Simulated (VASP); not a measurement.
# LiF (P6_3mc) in VASP: single point with HSE06

Aim: the single point of LiF with HSE06.

Everything below comes from runs of VASP 6.6.1. Logs are shortened: lines on timing, memory, paths and dates and some standing lists are left out, and cuts for length are marked.

### 1 The cell of the first run

It takes space group P6_3mc (No. 186, hexagonal). The conventional cell has a = 3.081 Å, b = 3.081 Å, c = 4.785 Å, α = 90.00°, β = 90.00°, γ = 120.00°. Li (site symmetry 3m) has 4 F at 1.86 to 1.87 Å within 2.5 Å. F (site symmetry 3m) has 4 Li at 1.86 to 1.87 Å within 2.5 Å.

### 2 Single point, HSE06

The input, POSCAR:

```
LiF
1.0
    3.0810519475      0.0000000000      0.0000000000
   -1.5405259738      2.6682692570      0.0000000000
    0.0000000000      0.0000000000      4.7852337722
Li F
2 2
Direct
    0.3333333333      0.6666666667      0.3824388604
    0.6666666667      0.3333333333      0.8824388604
    0.3333333333      0.6666666667      0.9925591396
    0.6666666667      0.3333333333      0.4925591396
```

The input, INCAR.step1:

```
  PREC = Accurate
  ENCUT = 520
  EDIFF = 1E-5
  ISMEAR = 0
  SIGMA = 0.01
  LREAL = F
  LASPH = T
  NELM = 60
  ALGO = Normal
  ISIF = 2
  LWAVE = T
  GGA = PE
  NBANDS = 18
```

The input, INCAR.step2:

```
  PREC = Accurate
  ENCUT = 520
  EDIFF = 1E-6
  ISMEAR = 0
  SIGMA = 0.01
  LREAL = F
  LASPH = T
  NELM = 60
  ALGO = Normal
  ISIF = 2
  LWAVE = F
  LCHARG = T
  GGA = PE
  LHFCALC = T
  HFSCREEN = 0.2079
  PRECFOCK = Normal
  LELF = T
  LVHAR = T
  ISTART = 1
  NBANDS = 18
```

The input, KPOINTS:

```
Automatic mesh
0
Gamma
  6 6 4
```

Potentials or basis: VASP PAW PBE potentials, release 64 (Li_sv, F).

Started as:

```
$ cat potpaw_PBE.64/Li_sv/POTCAR potpaw_PBE.64/F/POTCAR > POTCAR
$ cp INCAR.step1 INCAR
$ mpirun -np 1 vasp_std > vasp.out
$ cp INCAR.step2 INCAR
$ mpirun -np 1 vasp_std > vasp.out
```

OUTCAR:

```text
PREC = Accurate
   ENCUT = 520
   EDIFF = 1E-6
   ISMEAR = 0
   LREAL = F
   LASPH = T
   NELM = 60
   ISIF = 2
   GGA = PE
   LHFCALC = T
   HFSCREEN = 0.2079
   PRECFOCK = Normal
   ISTART = 1

 ion  position               nearest neighbor table
   1  0.333  0.667  0.382-   4 1.86   4 1.86   4 1.86   3 1.87
   2  0.667  0.333  0.882-   3 1.86   3 1.86   3 1.86   4 1.87
   3  0.333  0.667  0.993-   2 1.86   2 1.86   2 1.86   1 1.87
   4  0.667  0.333  0.493-   1 1.86   1 1.86   1 1.86   2 1.87

  LATTYP: Found a hexagonal cell.
 ALAT       =     3.0810519475
 C/A-ratio  =     1.5531168749

  Lattice vectors:

 A1 = (   3.0810519475,   0.0000000000,   0.0000000000)
 A2 = (  -1.5405259738,   2.6682692570,   0.0000000000)
 A3 = (   0.0000000000,   0.0000000000,   4.7852337722)

Analysis of symmetry for initial positions (statically):
=====================================================================
 Subroutine PRICEL returns:
 Original cell was already a primitive cell.

 Routine SETGRP: Setting up the symmetry group for a
 hexagonal supercell.

 Subroutine GETGRP returns: Found 12 space group operations
 (whereof  6 operations were pure point group operations)
 out of a pool of 24 trial point group operations.

The static configuration has the point symmetry C_3v.
 The point group associated with its full space group is C_6v.

Analysis of symmetry for dynamics (positions and initial velocities):
=====================================================================
 Subroutine PRICEL returns:
 Original cell was already a primitive cell.

 Routine SETGRP: Setting up the symmetry group for a
 hexagonal supercell.

 Subroutine GETGRP returns: Found 12 space group operations
 (whereof  6 operations were pure point group operations)
 out of a pool of 24 trial point group operations.

The dynamic configuration has the point symmetry C_3v.
 The point group associated with its full space group is C_6v.

 Subroutine INISYM returns: Found 12 space group operations
 (whereof  6 operations are pure point group operations),
 and found     1 'primitive' translations

----------------------------------------------------------------------------------------
[... 98 lines left out ...]
   NFREE  =      0    steps in history (QN), initial steepest desc. (CG)
   ISIF   =      2    stress and relaxation
   ISYM   =      3    0-nonsym 1-usesym 2-fastsym
   POTIM  = 0.5000    time-step for ionic-motion
   TEBEG  =    0.0;   TEEND  =   0.0 temperature during run
   PSTRESS=    0.0 pullay stress
   NELECT =      20.0000    total number of electrons
   NUPDOWN=      -1.0000    fix difference up-down
   EMIN   =  10.00;   EMAX   =-10.00  energy-range for DOS
   EFERMI =   0.00;   METHOD = LEGACY
   ISMEAR =     0;   SIGMA  =   0.01  broadening in eV -4-tet -1-fermi 0-gaus
   EFERMI_NEDOS =   21; number of points for ismear=-14 and -15
   IALGO  =     38    algorithm
   IMIX   =      1    mixing-type and parameters
     AMIX     =   0.40;   BMIX     =  1.00
     AMIX_MAG =   1.60;   BMIX_MAG =  1.00
  volume/ion in A,a.u.               =       9.83        66.37
  Fermi-wavevector in a.u.,A,eV,Ry     =   1.306595  2.469106 23.227725  1.707190
  Thomas-Fermi vector in A             =   2.437386
   LORBIT       =      0    0 simple, 1 ext, 2 COOP (PROOUT), +10 PAW based schemes
   GGA     = PE    functional components
   LHFCALC =     T    Hartree Fock is set to
   PRECFOCK=normal    Normal, Fast or Accurate (Low or Medium for compatibility)
   ENCUT4O =  -1.0   cutoff for four orbital integrals eV
   NKREDX  =     1    reduce k-point grid by
   NKREDY  =     1    reduce k-point grid by
   NKREDZ  =     1    reduce k-point grid by
   AEXX    =    0.2500 exact exchange contribution
   HFSCREEN=    0.2079 screening length (either q_TF or 0.3 A-1)
   HFSCREENC=   0.2079 screening length for correlation (either q_TF or 0.3 A-1)
   ENCUTFOCK=  -1.0 apply spherical cutoff to Coloumb kernel
   IVDW    =     0    specifies the selected vdW correction
   LEPSILON=     F    determine dielectric tensor
   LRPA    =     F    only Hartree local field effects (RPA)
 non-spin polarized calculation
 Gauss-broadening in eV      SIGMA  =   0.01
  energy-cutoff  :      520.00
  volume of cell :       39.34
 maximum number of plane-waves:      1085
 NGX is ok and might be reduce to    24

 number of electron      20.0000014 magnetization

 Free energy of the ion-electron system (eV)
  ---------------------------------------------------
  ext. energy  EPLUGINS =         0.00000000
  ---------------------------------------------------
  free energy    TOTEN  =       -22.75941913 eV

  energy without entropy =      -22.75941913  energy(sigma->0) =      -22.75941913

 E-fermi :  -4.0184     XC(G=0):  -7.2960

 val. band max:       -4.1122662354   @ k =   0.0000   0.0000   0.0000
 cond. band min:       5.8886299937   @ k =   0.0000   0.0000   0.0000
 fundamental gap:     10.0008962290
 Fermi energy:        -4.0184169167

 k-point     1 :       0.0000    0.0000    0.0000
  band No.  band energies     occupation
      1     -46.5776      2.00000
      2     -46.5317      2.00000
      3     -25.1615      2.00000
      4     -24.8982      2.00000
      5      -6.4053      2.00000
      6      -4.6561      2.00000
[... 418 lines left out ...]
      5      -5.7577      2.00000
      6      -5.7577      2.00000
[... 10 lines left out ...]
     17      19.7638      0.00000
     18      19.7638      0.00000

------------------------ aborting loop because EDIFF is reached ----------------------------------------

  FORCE on cell =-STRESS in cart. coord.  units (eV):
  Direction    XX          YY          ZZ          XY          YZ          ZX
  --------------------------------------------------------------------------------------
  -------------------------------------------------------------------------------------
  Total        0.2100978      0.2100978      0.2442522     -0.0000000      0.0000000     -0.0000000
  in kB        8.5565807      8.5565807      9.9475766     -0.0000000      0.0000000     -0.0000000
  external PRESSURE =       9.0202460 kB  Pullay stress =       0.0000000 kB

 VOLUME and BASIS-vectors are now :
 -----------------------------------------------------------------------------
  energy-cutoff  :      520.00
  volume of cell :       39.34
      direct lattice vectors                 reciprocal lattice vectors
     3.081051948  0.000000000  0.000000000     0.324564472  0.187387386  0.000000000
    -1.540525974  2.668269257  0.000000000     0.000000000  0.374774771  0.000000000
     0.000000000  0.000000000  4.785233772     0.000000000  0.000000000  0.208976206

 POSITION                                       TOTAL-FORCE (eV/Angst)
 -----------------------------------------------------------------------------------
     -0.00000      1.77885      1.83006         0.000000      0.000000     -0.003807
      1.54053      0.88942      4.22268        -0.000000      0.000000     -0.003807
     -0.00000      1.77885      4.74963         0.000000      0.000000      0.003807
      1.54053      0.88942      2.35701        -0.000000      0.000000      0.003807
 -----------------------------------------------------------------------------------
    total drift:                                0.000001      0.000000     -0.008494

  FREE ENERGIE OF THE ION-ELECTRON SYSTEM (eV)
  ---------------------------------------------------
  free  energy   TOTEN  =       -22.7594191313 eV

  energy  without entropy=      -22.7594191313  energy(sigma->0) =      -22.75941913
```

OUTCAR.step1:

```text
PREC = Accurate
   ENCUT = 520
   EDIFF = 1E-5
   ISMEAR = 0
   LREAL = F
[... 667 lines left out ...]
     -0.00000      1.77885      1.83006        -0.000000     -0.000000      0.002872
      1.54053      0.88942      4.22268         0.000000      0.000000      0.002872
     -0.00000      1.77885      4.74963         0.000000      0.000000     -0.002872
      1.54053      0.88942      2.35701        -0.000000      0.000000     -0.002872
 -----------------------------------------------------------------------------------
    total drift:                                0.000001      0.000001     -0.005323

  FREE ENERGIE OF THE ION-ELECTRON SYSTEM (eV)
  ---------------------------------------------------
  free  energy   TOTEN  =       -19.2783132506 eV

  energy  without entropy=      -19.2783132506  energy(sigma->0) =      -19.27831325
```

It took 83 min on 1 thread of AMD EPYC 7R13, shared host; peak memory 0.24 GiB.

What came out:

| Item | Value |
| --- | --- |
| Free energy | -22.7594 eV |
| Largest force | 0.004 eV/Å |
| Band gap on the k mesh | 10.00 eV |

Forces in eV/Å, atoms in the order of the input:
```
Li   0.000  0.000 -0.004
Li   0.000  0.000 -0.004
F    0.000  0.000  0.004
F    0.000  0.000  0.004
```

Caveat: the cutoff is under 1.25 times the usual one of these potentials, so pressure, stress and relaxed cells hold a basis-set (Pulay) error; the PAW data sets were made with another functional, which shifts forces and pressure a little. A k mesh can miss the band edges.
